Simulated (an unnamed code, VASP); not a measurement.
**Two plane-wave programs on SnSe**

```xyz
2
Lattice="0.0000 3.0021 3.0021 3.0021 0.0000 3.0021 3.0021 3.0021 0.0000" Properties=species:S:1:pos:R:3 pbc="T T T"
Sn    0.0000    0.0000    0.0000
Se    3.0021    3.0021    3.0021
```

Alike in both runs: task single point; functional PBE0; k mesh 6 × 6 × 6; occupations fermi-dirac, width 0.02 eV; no spin polarisation.

|  | VASP | unnamed code |
| --- | --- | --- |
| version | VASP 6.6.1 | unnamed code |
| potentials or method | VASP PAW PBE potentials, release 64 (Sn_d, Se) | plane waves, PAW |
| plane-wave cutoff (eV) | 520 | 420 |
| valence electrons in the cell | 20 | 30 |

```csv
,VASP,unnamed code,unnamed code less VASP
pressure (GPa),-0.2,-0.1,+0.13
```

VASP's potentials hold 20 valence electrons a cell and the unnamed code's 30, so a difference there can come from the potentials and not from the codes. The unnamed code's warnings: stress exchange threshold loose, stress scf threshold loose.

Time and hardware:

|  | VASP | unnamed code |
| --- | --- | --- |
| wall time | not given | 16 s |
| run on | 1 core | 4 threads |
| processor | virtual AMD Turin | Arm Neoverse V1 |
| launch command | `mpirun -np 1 vasp_std > vasp.out` | `dft run input.yaml --threads 4 --pin off --max-ram 7372MiB --backend cpu --events-out ev --progress --plain --runs-dir out` |

Each time is that of a single run on a shared host, so it is rough. A time includes anything else that the run computed. The unnamed code was a development build.
